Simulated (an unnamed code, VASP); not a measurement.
One calculation of MgCdTe3, two programs

Contents of INCAR:

```
  PREC = Accurate
  ENCUT = 600
  EDIFF = 1E-6
  ISMEAR = 0
  SIGMA = 0.1
  LREAL = F
  LASPH = T
  NELM = 60
  ALGO = Normal
  ISIF = 3
  LWAVE = F
  LCHARG = F
  GGA = PE
  IBRION = 2
  NSW = 90
  EDIFFG = -0.04
```

File KPOINTS:

```
Automatic mesh
0
Gamma
  3 3 3
```

Contents of POSCAR:

```
MgCdTe3
1.0
    3.6925751800      2.1319092700      2.9357615200
   -3.6925751800      2.1319092700      2.9357615200
    0.0000000000     -4.2638185400      2.9357615200
Mg Cd Te
1 1 3
Direct
    0.5000000000      0.5000000000      0.5000000000
    0.0000000000      0.0000000000      0.0000000000
    0.0780339900      0.5000000000      0.9219660100
    0.9219660100      0.0780339900      0.5000000000
    0.5000000000      0.9219660100      0.0780339900
```

Input for the unnamed code:

```yaml
crystal:
  lattice:
    - [3.69257518, 2.13190927, 2.93576152]
    - [-3.69257518, 2.13190927, 2.93576152]
    - [0.0, -4.26381854, 2.93576152]
  atoms:
    - { symbol: Mg, position: [0.5, 0.5, 0.5] }
    - { symbol: Cd, position: [0.0, 0.0, 0.0] }
    - { symbol: Te, position: [0.07803399, 0.5, 0.92196601] }
    - { symbol: Te, position: [0.92196601, 0.07803399, 0.5] }
    - { symbol: Te, position: [0.5, 0.92196601, 0.07803399] }
basis:
  ecutwfc: 420
kpoints:
  mp_grid: { grid: [3, 3, 3] }
hamiltonian:
  xc: pbe
scf:
  occupations: { method: gaussian, width: 0.1 }
  lower_state_search: "off"
output:
  forces: true
  stress: true
  eigenvalues: true
relax:
  adjacent_minimum: "off"
  f_tol: 0.04
  max_steps: 70
  cell: { stress_tol: 0.4 }
```

Change from the starting cell: species swapped into the Ag3SI type (R32, No. 155).

Alike in both runs: task relaxation of cell and atoms; functional PBE; k mesh 3 × 3 × 3; occupations gaussian, width 0.1 eV; no spin polarisation.

|  | VASP | unnamed code |
| --- | --- | --- |
| version | VASP 6.6.1 | unnamed code |
| potentials or method | VASP PAW PBE potentials, release 64 (Mg, Cd, Te) | scalar-relativistic, plane waves, PAW |
| plane-wave cutoff (eV) | 600 | 420 |
| valence electrons in the cell | 32 | 78 |

The unnamed code gave:

- gap on the k mesh at the Fermi level, each at its own relaxed structure (eV): 0.17
- relaxed volume (Å³/atom): 35.26
- relaxed length of the cell vector where the two differ most in proportion (Å): 5.607

Problem. Estimate VASP's values.

Solution. gap on the k mesh at the Fermi level, each at its own relaxed structure (eV): 0.13; relaxed volume (Å³/atom): 35.50; relaxed length of the cell vector where the two differ most in proportion (Å): 5.620.

VASP's potentials hold 32 valence electrons a cell and the unnamed code's 78, so a difference there can come from the potentials and not from the codes.

Spin-orbit coupling is off throughout. Noted on VASP's run: the volume moved by over 15 %.

Cost of the runs:

|  | unnamed code | VASP |
| --- | --- | --- |
| wall time | 62 s | not given |
| run on | 1 thread | 1 core |
| processor | Intel Xeon at 2.5 GHz (Skylake/Cascade Lake) | Intel Xeon 6975P-C (Granite Rapids) |
| launch command | `dft run input.yaml --threads 1 --pin off --max-ram 2560MiB --backend cpu --events-out ev --progress --plain --runs-dir out` | `mpirun -np 1 vasp_std > vasp.out` |

Each time is that of a single run on a shared host, so it is rough. The unnamed code's time covers its whole relaxation, of 7 steps. The unnamed code was a development build.
